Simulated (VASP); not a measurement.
Crystal: MnS.

```xyz
2
Lattice="3.0990 0.0000 0.0000 0.0000 3.0990 0.0000 0.0000 0.0000 3.0990" Properties=species:S:1:pos:R:3 pbc="T T T"
Mn    1.5495    1.5495    1.5495
S     0.0000    0.0000    0.0000
```

Base run:

- Program: VASP 6.6.1
- Functional: LDA
- Potentials or basis: VASP PAW LDA potentials, release 64 (Mn_pv, S)
- Cutoff: 500 eV
- k mesh: 9 × 9 × 9
- Occupations: methfessel-paxton, width 0.05 eV
- Spin: collinear spin, ferromagnetic start
- Starting moments: [5.2, 0.0] μB
- Hubbard terms: Mn d U = 3.9 eV, J = 0.9 eV

Its results: pressure 3.8 GPa; net moment 4.57 μB per cell; site moments Mn +4.28; S +0.06 μB.

Q: The run is repeated on the same cell with these changes: occupations from methfessel-paxton, width 0.05 eV to methfessel-paxton, width 0.3 eV. What comes out?

A: Pressure 4.2 GPa; net moment 4.59 μB per cell; site moments Mn +4.29; S +0.07 μB.

Caveats: the cell stands under pressure; a cell with one magnetic atom can't hold antiferromagnetic order, which such compounds often take.

Of two timed runs behind this (LDA+U single point; inputs of 2 atoms), the shorter took 27 s of wall time and the longer 32 s, on one MPI rank of Intel Xeon 8481C. Launch command: `mpirun -np 1 vasp_std > vasp.out`. The hosts were shared, so the times are rough.
